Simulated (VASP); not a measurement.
## AlC3: single point with PBEsol

The system is AlC3.

```xyz
4
Lattice="3.2079 0.0000 0.0000 0.0000 3.2079 0.0000 0.0000 0.0000 3.2079" Properties=species:S:1:pos:R:3 pbc="T T T"
Al    0.0000    0.0000    0.0000
C     0.0000    1.6040    1.6040
C     1.7040    0.0000    1.6040
C     1.6040    1.6040    0.0000
```

```json
{
 "Program": "VASP 6.6.1",
 "Task": "single point",
 "Functional": "PBEsol",
 "Potentials or basis": "VASP PAW PBE potentials, release 64 (Al, C)",
 "Cutoff": "600 eV",
 "k mesh": "7 × 7 × 7",
 "Occupations": "fermi-dirac, width 0.1 eV",
 "Spin": "no spin polarisation",
 "Dipole correction": "no",
 "Further INCAR settings": "ALGO = Normal; EDIFF = 1e-06; NBANDS = 16"
}
```

| Property | Result |
| --- | --- |
| Pressure | -4.8 GPa |
| Largest force | 0.422 eV/Å |
| Band gap on the k mesh | zero (an odd number of electrons rules out a gap without spin polarisation) |

Forces in eV/Å, atoms in the order of the input:
```
Al   0.422  0.000  0.000
C   -0.355  0.000  0.000
C    0.107  0.000  0.000
C   -0.174  0.000  0.000
```

Stress tensor (GPa, compression positive):
```
-5.73  0.00  0.00
 0.00 -5.22  0.00
 0.00  0.00 -3.48
```

Levels at points of the mesh, in eV from the Fermi level:
```tsv
k point	band 5	band 6	band 7	band 8	band 9	band 10	band 11	band 12
(0.00, 0.00, 0.00)	-5.89	-5.65	1.31	1.48	1.50	2.17	4.40	4.45
```

Wall time 41 s on 1 thread of Intel Xeon 8481C, with other jobs on the host, peak memory 0.17 GiB.

Caveat: the cell stands under tension; the PAW data sets were made with another functional, which shifts forces and pressure a little; an odd number of electrons without spin polarisation forces a metal; a magnetic or distorted state may lie lower.
